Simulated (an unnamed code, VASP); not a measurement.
## Hf4F3: VASP beside the unnamed code

Contents of INCAR:

```
SYSTEM = Hf4F3
  PREC = Accurate
  ENCUT = 600
  EDIFF = 1E-6
  ISMEAR = 0
  SIGMA = 0.2
  LREAL = .FALSE.
  LASPH = .TRUE.
  NELM = 100
  ALGO = Normal
  ISIF = 3
  LWAVE = .FALSE.
  LCHARG = .FALSE.
  GGA = PE
  IBRION = 2
  NSW = 36
  EDIFFG = -0.08
```

Contents of KPOINTS:

```
regular mesh
0
G
  6 6 2
  0 0 0
```

The input POSCAR:

```
Hf4F3
1.0
    3.2000000000      0.0000000000      0.0000000000
   -1.6000000000      2.7712812900      0.0000000000
    0.0000000000      0.0000000000     12.1500000000
Hf F
4 3
Direct
    0.6666666700      0.3333333300      0.8900000000
    0.3333333300      0.6666666700      0.1100000000
    0.6666666700      0.3333333300      0.3100000000
    0.3333333300      0.6666666700      0.6900000000
    0.0000000000      0.0000000000      0.0000000000
    0.3333333300      0.6666666700      0.4100000000
    0.6666666700      0.3333333300      0.5900000000
```

Input for the unnamed code:

```yaml
crystal:
  lattice:
    - [3.2, 0.0, 0.0]
    - [-1.6, 2.77128129, 0.0]
    - [0.0, 0.0, 12.15]
  atoms:
    - { symbol: Hf, position: [0.66666667, 0.33333333, 0.89] }
    - { symbol: Hf, position: [0.33333333, 0.66666667, 0.11] }
    - { symbol: Hf, position: [0.66666667, 0.33333333, 0.31] }
    - { symbol: Hf, position: [0.33333333, 0.66666667, 0.69] }
    - { symbol: F, position: [0.0, 0.0, 0.0] }
    - { symbol: F, position: [0.33333333, 0.66666667, 0.41] }
    - { symbol: F, position: [0.66666667, 0.33333333, 0.59] }
basis:
  ecutwfc: 420
kpoints:
  mp_grid: { grid: [6, 6, 2] }
hamiltonian:
  xc: pbe
scf:
  occupations: { method: gaussian, width: 0.2 }
  lower_state_search: "off"
output:
  forces: true
  stress: true
  eigenvalues: true
relax:
  adjacent_minimum: "off"
  f_tol: 0.08
  max_steps: 16
  cell: { stress_tol: 0.8 }
```

Alike in both runs: task relaxation of cell and atoms; functional PBE; k mesh 6 × 6 × 2; occupations gaussian, width 0.2 eV; no spin polarisation.

|  | VASP | unnamed code |
| --- | --- | --- |
| version | VASP 6.6.1 | unnamed code |
| potentials or method | VASP PAW PBE potentials, release 64 (Hf_pv, F) | scalar-relativistic, plane waves, PAW |
| plane-wave cutoff (eV) | 600 | 420 |
| valence electrons in the cell | 61 | 125 |

|  | VASP | unnamed code | unnamed code less VASP |
| --- | --- | --- | --- |
| gap on the k mesh at the Fermi level, each at its own relaxed structure (eV) | none | none | - |
| relaxed volume (Å³/atom) | 16.86 | 17.30 | +0.440 |
| relaxed length of the cell vector where the two differ most in proportion (Å) | 13.434 | 13.765 | +0.3308 |

A gap of «none» marks a metal or a gap that the smearing closes. VASP's potentials hold 61 valence electrons a cell and the unnamed code's 125, so a difference there can come from the potentials and not from the codes.

The k mesh is coarse, so the values compare programs but aren't converged. Spin-orbit coupling is off throughout.

Run times:

- unnamed code: 27 s of wall time on 1 thread of an AMD EPYC 9R45 (Zen 5), started by `dft run input.yaml --threads 1 --pin off --max-ram 2560MiB --backend cpu --events-out ev --progress --plain --runs-dir out`.

Each time is that of a single run on a host shared with other jobs, which can slow it. The unnamed code's time covers its whole relaxation, of 11 steps. The unnamed code was a development build. These times show the scale of the cost.
